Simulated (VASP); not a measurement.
# TiAl14N16 (a cell with a defect) in VASP: further runs, part 2 of 3

VASP 6.6.1. Earlier steps stand in the parts before.

**3. Single point, PBE**

INCAR reads:

```
PREC = Accurate
ENCUT = 520
EDIFF = 1E-6
ISMEAR = -1
SIGMA = 0.01
LREAL = Auto
LASPH = True
NELM = 120
ALGO = Normal
ISIF = 2
LWAVE = False
LCHARG = False
GGA = PE
NBANDS = 88
NELECT = 136.0
GGA_COMPAT = False
```

KPOINTS reads:

```
Automatic mesh
0
Gamma
  1 1 1
  0.25 0.25 0.25
```

POSCAR reads:

```
TiAl14N16
1.0
    6.2595139100      0.0000000600      0.0000000000
   -3.1297570100      5.4208980300      0.0000000000
    0.0000000000      0.0000000000     10.0348065900
Ti N Al
1 16 14
Direct
    0.1930285675      0.2978860660      0.3936604024
    0.3544462489      0.1457883868      0.4547472798
    0.1534795608      0.3437817831      0.1999916971
    0.3297108763      0.1712042866      0.9362839150
    0.1698185384      0.3309357564      0.6967754622
    0.3416920375      0.6597860649      0.4303411293
    0.1497853290      0.8324819921      0.1861237666
    0.3282255934      0.6708593226      0.9424887182
    0.1707817078      0.8254945887      0.6896096041
    0.8347194495      0.1527422109      0.4294665733
    0.6663940288      0.3485962934      0.1846775006
    0.8290835798      0.1708296200      0.9423941473
    0.6766774906      0.3311126587      0.6895696432
    0.8385923431      0.6609019262      0.4401627436
    0.6601408704      0.8357591188      0.1854713375
    0.8286940315      0.6727914693      0.9354092593
    0.6688862363      0.8313452743      0.6884934889
    0.3334000213      0.1682750671      0.7432927514
    0.1662394400      0.3341937037      1.0072301752
    0.3273565909      0.6952255806      0.2388270246
    0.1723759286      0.8149356371      0.4994091271
    0.3304299209      0.6556044701      0.7511796996
    0.1633696095      0.8424770149      1.0052521600
    0.8003134621      0.1687572699      0.2373433886
    0.6853981442      0.3274651080      0.4992341362
    0.8453356260      0.1699768090      0.7510974858
    0.6590697462      0.3376569621      1.0040062964
    0.8298503026      0.6671791150      0.2444479600
    0.6703365497      0.8244643111      0.4981450270
    0.8363978854      0.6656651591      0.7483975832
    0.6630414358      0.8359812221      0.9978777279
```

Potentials or basis: VASP PAW PBE potentials, release 64 (Ti_sv, N, Al).

Started as:

```
> cat potpaw_PBE.64/Ti_sv/POTCAR potpaw_PBE.64/N/POTCAR potpaw_PBE.64/Al/POTCAR > POTCAR
> mpirun -np 1 vasp_std > vasp.out
```

OUTCAR:

```text
PREC = Accurate
   ENCUT = 520
   EDIFF = 1E-6
   ISMEAR = -1
   LREAL = Auto
   LASPH = True
   NELM = 120
   ISIF = 2
   GGA = PE
   NELECT = 136.0

 ion  position               nearest neighbor table
   1  0.193  0.298  0.394-   2 1.81  10 1.99   3 2.00   6 2.01  24 2.68  20 2.69
   2  0.354  0.146  0.455-   1 1.81  25 1.85  21 1.85
   3  0.153  0.344  0.200-  19 1.94  20 1.94  24 1.95   1 2.00
   4  0.330  0.171  0.936-  19 1.91  27 1.91  23 1.91  18 1.94
   5  0.170  0.331  0.697-  18 1.83  26 1.84  22 1.84
   6  0.342  0.660  0.430-  21 1.89  29 1.91  20 1.94   1 2.01
   7  0.150  0.832  0.186-  20 1.79  23 1.82  28 1.83
   8  0.328  0.671  0.942-  31 1.90  22 1.92  23 1.93  19 1.94
   9  0.171  0.825  0.690-  22 1.89  30 1.91  21 1.91  18 1.94
  10  0.835  0.153  0.429-  25 1.89  29 1.91  24 1.95   1 1.99
  11  0.666  0.349  0.185-  24 1.79  27 1.81  28 1.83
  12  0.829  0.171  0.942-  31 1.90  26 1.92  27 1.93  19 1.94
  13  0.677  0.331  0.690-  26 1.89  30 1.91  25 1.91  18 1.94
  14  0.839  0.661  0.440-  29 1.89  25 1.90  21 1.91  28 1.97
  15  0.660  0.836  0.185-  31 1.88  24 1.89  20 1.89  28 1.93
  16  0.829  0.673  0.935-  30 1.88  31 1.89  27 1.94  23 1.94
  17  0.669  0.831  0.688-  30 1.90  29 1.91  22 1.94  26 1.94
  18  0.333  0.168  0.743-   5 1.83   9 1.94   4 1.94  13 1.94  22 3.06  26 3.06  25 3.11  21 3.11
                            30 3.13  30 3.13  27 3.16  23 3.17  26 3.20  22 3.20  19 3.21
  19  0.166  0.334  0.007-   4 1.91   8 1.94   3 1.94  12 1.94  20 3.04  24 3.05  23 3.07  27 3.07
                            26 3.10  22 3.10  31 3.13  31 3.14  27 3.19  23 3.19  18 3.21
  20  0.327  0.695  0.239-   7 1.79  15 1.89   6 1.94   3 1.94   1 2.69  23 2.89  24 2.96  21 3.01
                            28 3.03  31 3.03  19 3.04  29 3.21  28 3.24  24 3.30
  21  0.172  0.815  0.499-   2 1.85   6 1.89  14 1.91   9 1.91  20 3.01  25 3.05  22 3.06  29 3.09
                            30 3.09  18 3.11  28 3.16  29 3.17  25 3.21
  22  0.330  0.656  0.751-   5 1.84   9 1.89   8 1.92  17 1.94  26 3.04  21 3.06  18 3.06  31 3.06
                            19 3.10  30 3.12  30 3.14  29 3.14  23 3.19  18 3.20  26 3.22
  23  0.163  0.842  0.005-   7 1.82   4 1.91   8 1.93  16 1.94  20 2.89  28 3.01  19 3.07  27 3.10
                            31 3.11  30 3.13  31 3.15  27 3.16  18 3.17  19 3.19  22 3.19
[... 222 lines left out ...]
   LRPA    =     F    only Hartree local field effects (RPA)
 non-spin polarized calculation
  energy-cutoff  :      520.00
  volume of cell :      340.50
 maximum number of plane-waves:      9148
 NGX is ok and might be reduce to    48
   NGX = 23   NGY = 23   NGZ = 37

 number of electron     135.9999998 magnetization

 Free energy of the ion-electron system (eV)
  ---------------------------------------------------
  ext. energy  EPLUGINS =         0.00000000
  ---------------------------------------------------
  free energy    TOTEN  =      -219.71582757 eV

  energy without entropy =     -219.71582757  energy(sigma->0) =     -219.71582757

 E-fermi :   7.0159     XC(G=0): -10.8085

 val. band max:        6.6988890859   @ k =  -0.2500   0.5000   0.2500
 cond. band min:       8.5134812883   @ k =  -0.2500  -0.2500   0.2500
 fundamental gap:      1.8145922024
 Fermi energy:         7.0158985108

 k-point     1 :       0.2500    0.2500    0.2500
  band No.  band energies     occupation
      1     -50.4673      2.00000
      2     -26.9072      2.00000
      3     -26.7768      2.00000
      4     -26.6261      2.00000
      5      -9.0557      2.00000
      6      -8.6294      2.00000
[... 487 lines left out ...]
     79      12.0486      0.00000
     80      12.1754      0.00000
 [bands above 80 left out]

------------------------ aborting loop because EDIFF is reached ----------------------------------------

  FORCE on cell =-STRESS in cart. coord.  units (eV):
  Direction    XX          YY          ZZ          XY          YZ          ZX
  --------------------------------------------------------------------------------------
  -------------------------------------------------------------------------------------
  Total       20.7163812     20.5753685     24.0910597      0.1385314     -2.2734190      3.8052787
  in kB       97.4773291     96.8138184    113.3562920      0.6518354    -10.6971778     17.9050771
  external PRESSURE =     102.5491465 kB  Pullay stress =       0.0000000 kB

 VOLUME and BASIS-vectors are now :
 -----------------------------------------------------------------------------
  energy-cutoff  :      520.00
  volume of cell :      340.50
      direct lattice vectors                 reciprocal lattice vectors
     6.259513910  0.000000060  0.000000000     0.159756813  0.092235641  0.000000000
    -3.129757010  5.420898030  0.000000000    -0.000000002  0.184471279  0.000000000
     0.000000000  0.000000000 10.034806590     0.000000000  0.000000000  0.099653141

 POSITION                                       TOTAL-FORCE (eV/Angst)
 -----------------------------------------------------------------------------------
      0.27595      1.61481      3.95031        -0.586441      0.653697      0.310861
      1.76238      0.79030      4.56330         0.215476     -0.150876      0.234783
     -0.11525      1.86361      2.00688        -0.097462      0.002996      0.124415
      1.52800      0.92808      9.39543         0.205569     -0.128707      0.067364
      0.02723      1.79397      6.99201        -0.203318      0.113830     -0.073883
      0.07386      3.57663      4.31839         0.310319     -0.080783     -0.045508
[... 23 lines left out ...]
      3.15207      3.60850      7.51002         0.128514     -0.088186     -0.008950
      1.53390      4.53177     10.01351        -0.074844      0.039397      0.008031
 -----------------------------------------------------------------------------------
    total drift:                                0.008748      0.001835      0.017924

  FREE ENERGIE OF THE ION-ELECTRON SYSTEM (eV)
  ---------------------------------------------------
  free  energy   TOTEN  =      -219.7158275655 eV

  energy  without entropy=     -219.7158275655  energy(sigma->0) =     -219.71582757
```

OSZICAR:

```text
N       E                     dE             d eps       ncg     rms          rms(c)
DAV:   1     0.849729212227E+03    0.84973E+03   -0.64309E+04  1056   0.145E+03
DAV:   2    -0.166627462206E+03   -0.10164E+04   -0.98032E+03  1344   0.328E+02
DAV:   3    -0.259679501848E+03   -0.93052E+02   -0.92350E+02  1344   0.107E+02
DAV:   4    -0.264178364711E+03   -0.44989E+01   -0.44879E+01  1680   0.221E+01
DAV:   5    -0.264264968586E+03   -0.86604E-01   -0.86575E-01  1312   0.265E+00    0.394E+01
DAV:   6    -0.219536350905E+03    0.44729E+02   -0.20406E+02  1288   0.503E+01    0.153E+01
DAV:   7    -0.220983236049E+03   -0.14469E+01   -0.37967E+01  1424   0.316E+01    0.122E+01
DAV:   8    -0.219822549980E+03    0.11607E+01   -0.19405E+00  1408   0.916E+00    0.729E+00
DAV:   9    -0.220006376241E+03   -0.18383E+00   -0.24684E+00  1696   0.772E+00    0.488E+00
DAV:  10    -0.219709742449E+03    0.29663E+00   -0.12115E+00  1432   0.595E+00    0.112E+00
DAV:  11    -0.219721574231E+03   -0.11832E-01   -0.11880E-01  1192   0.131E+00    0.892E-01
DAV:  12    -0.219719074152E+03    0.25001E-02   -0.64075E-02  1456   0.163E+00    0.502E-01
DAV:  13    -0.219715685270E+03    0.33889E-02   -0.11436E-02  1464   0.612E-01    0.969E-02
DAV:  14    -0.219715810292E+03   -0.12502E-03   -0.11772E-03  1264   0.135E-01    0.568E-02
DAV:  15    -0.219715841131E+03   -0.30839E-04   -0.34212E-04  1544   0.112E-01    0.415E-02
DAV:  16    -0.219715825895E+03    0.15235E-04   -0.13015E-04  1384   0.630E-02    0.741E-03
DAV:  17    -0.219715827398E+03   -0.15023E-05   -0.73119E-06  1248   0.125E-02    0.424E-03
DAV:  18    -0.219715827565E+03   -0.16763E-06   -0.14370E-06   776   0.482E-03
   1 F= -.21971583E+03 E0= -.21971583E+03  d E =-.613290E-14
```

stdout:

```text
POSCAR found type information on POSCAR TiN Al
 POSCAR found :  3 types and      31 ions
 scaLAPACK will be used
 LDA part: xc-table for (Slater+PW92), standard interpolation
 POSCAR, INCAR and KPOINTS ok, starting setup
 FFT: planning ... GRIDC
 FFT: planning ... GRID_SOFT
 FFT: planning ... GRID
 WAVECAR not read
 entering main loop
 the old and the new charge density differ
 old charge density:   134.00000 new  136.00000
    0.394E+01
```

It took 11 min on 1 thread of AMD EPYC 7R13, shared host; peak memory 0.49 GiB.

What came out:

| Property | Result |
| --- | --- |
| Free energy | -219.7158 eV |
| Largest force | 0.932 eV/Å |

Forces on the atoms (eV/Å):
```
Ti  -0.586  0.654  0.311
N    0.215 -0.151  0.235
N   -0.097  0.003  0.124
N    0.206 -0.129  0.067
N   -0.203  0.114 -0.074
N    0.310 -0.081 -0.046
N   -0.102  0.002 -0.056
N    0.211 -0.107 -0.064
N   -0.159  0.070 -0.017
N    0.127 -0.225 -0.001
N   -0.095  0.102  0.008
N    0.208 -0.097 -0.064
N   -0.172  0.053 -0.013
N    0.084 -0.081 -0.127
N   -0.072  0.061 -0.069
N    0.174 -0.116 -0.009
N   -0.172  0.095 -0.077
Al   0.130 -0.083 -0.013
Al  -0.068  0.008  0.099
Al   0.141 -0.114 -0.051
Al  -0.169  0.256 -0.045
Al   0.113 -0.097 -0.008
Al  -0.093  0.010 -0.061
Al   0.221 -0.049  0.007
Al  -0.352 -0.028 -0.035
Al   0.124 -0.067 -0.020
Al  -0.077  0.058 -0.037
Al   0.143 -0.054  0.017
Al  -0.043  0.040  0.019
Al   0.129 -0.088 -0.009
Al  -0.075  0.039  0.008
```

Caveat: the k points lie up to 0.58 Å⁻¹ apart; the cell carries a net charge on a neutralising background, which shifts energy and pressure; the cell is charged against a uniform background, so pressure and absolute levels hang on convention.

**4. Single point, PBE**

INCAR reads:

```
SYSTEM = TiAl14N16
ALGO     = Normal         ! electronic algorithm
EDIFF    = 1E-6           ! SCF threshold, eV
ENCUT    = 520            ! plane-wave cutoff, eV
GGA      = PE             ! functional
GGA_COMPAT= .False.      
ISIF     = 2              ! what is computed and relaxed
ISMEAR   = -1             ! smearing method
LASPH    = .True.         ! aspherical terms in the spheres
LCHARG   = .False.        ! write CHGCAR
LREAL    = Auto         
LWAVE    = .False.        ! write WAVECAR
NBANDS   = 88             ! bands
NELECT   = 136.0        
NELM     = 120            ! most SCF steps
PREC     = Accurate       ! precision mode
SIGMA    = 0.01           ! smearing width, eV
```

KPOINTS is that of step 3.

POSCAR reads:

```
TiAl14N16
1.0
    6.2595139100      0.0000000600      0.0000000000
   -3.1297570100      5.4208980300      0.0000000000
    0.0000000000      0.0000000000     10.0348065900
Ti N Al
1 16 14
Direct
    0.1722353469      0.3271856397      0.4748289822
    0.3361975588      0.1630574814      0.4589359006
    0.1601744718      0.3391500781      0.1945957785
    0.3299248426      0.1690694005      0.9326424895
    0.1654829590      0.3324784897      0.6817855370
    0.3388066156      0.6775764752      0.4352008144
    0.1578142509      0.8225314267      0.1858705480
    0.3307795801      0.6664847706      0.9362030963
    0.1656559942      0.8272821155      0.6859831267
    0.8214895213      0.1601009548      0.4353746094
    0.6769439682      0.3413355037      0.1858150412
    0.8325746565      0.1684135996      0.9363295561
    0.6714568649      0.3332707883      0.6861571210
    0.8307291648      0.6680013035      0.4382378435
    0.6655010666      0.8336299512      0.1865935315
    0.8301138038      0.6692739709      0.9347569299
    0.6666065617      0.8318099575      0.6853969669
    0.3325171241      0.1660296827      0.7435063081
    0.1682424888      0.3309040273      1.0115137655
    0.3252973021      0.6705488575      0.2381033435
    0.1634777532      0.8295245484      0.4934066198
    0.3308521635      0.6641722387      0.7486774092
    0.1666015065      0.8378386690      1.0059655769
    0.8287706398      0.1738826196      0.2382467443
    0.6695974759      0.3354687636      0.4936869441
    0.8343159881      0.1676847535      0.7487858319
    0.6612239731      0.3325209127      1.0059524226
    0.8350124743      0.6640541715      0.2402296425
    0.6662997616      0.8327581399      0.4950527901
    0.8332170988      0.6657708612      0.7484963395
    0.6653723057      0.8338708707      0.9985792860
```

Started as:

```
> cat potpaw_PBE.64/Ti_sv/POTCAR potpaw_PBE.64/N/POTCAR potpaw_PBE.64/Al/POTCAR > POTCAR
> mpirun -np 1 vasp_std > vasp.out
```

Run time: 12 min. Hardware: 1 thread of AMD EPYC 7R13, shared host; peak memory 0.49 GiB.

Results (log left out):

```yaml
Free_energy: -219.7525 eV
Largest_force: 0.402 eV/Å
```

Forces in eV/Å, atoms in the order of the input:
```
Ti  -0.350  0.178 -0.072
N    0.311 -0.185  0.176
N   -0.173  0.094  0.056
N    0.175 -0.098  0.017
N   -0.168  0.131  0.052
N    0.182 -0.147 -0.012
N   -0.137  0.102  0.014
N    0.148 -0.078 -0.001
N   -0.172  0.105 -0.030
N    0.229 -0.060 -0.027
N   -0.170  0.071  0.015
N    0.147 -0.097 -0.021
N   -0.172  0.083 -0.031
N    0.191 -0.098 -0.110
N   -0.129  0.079 -0.079
N    0.154 -0.101  0.003
N   -0.152  0.099  0.020
Al   0.115 -0.060 -0.030
Al  -0.069  0.038  0.012
Al   0.152 -0.116 -0.002
Al  -0.090  0.250 -0.006
Al   0.104 -0.069  0.000
Al  -0.115  0.055 -0.025
Al   0.175 -0.078 -0.011
Al  -0.260 -0.050 -0.019
Al   0.101 -0.056  0.001
Al  -0.103  0.076 -0.025
Al   0.077 -0.049  0.045
Al  -0.024  0.004  0.070
Al   0.109 -0.067  0.004
Al  -0.089  0.045  0.018
```

Levels at points of the mesh, in eV from the Fermi level:
```csv
k point,band 65,band 66,band 67,band 68,band 69,band 70,band 71,band 72
"(0.25, 0.25, 0.25)",-2.19,-1.83,-0.86,-0.34,0.89,1.62,1.92,2.15
```

Caveat: the k points lie up to 0.58 Å⁻¹ apart; the cell carries a net charge on a neutralising background, which shifts energy and pressure; the cell is charged against a uniform background, so pressure and absolute levels hang on convention.

(Part 2 of 3 ends here.)
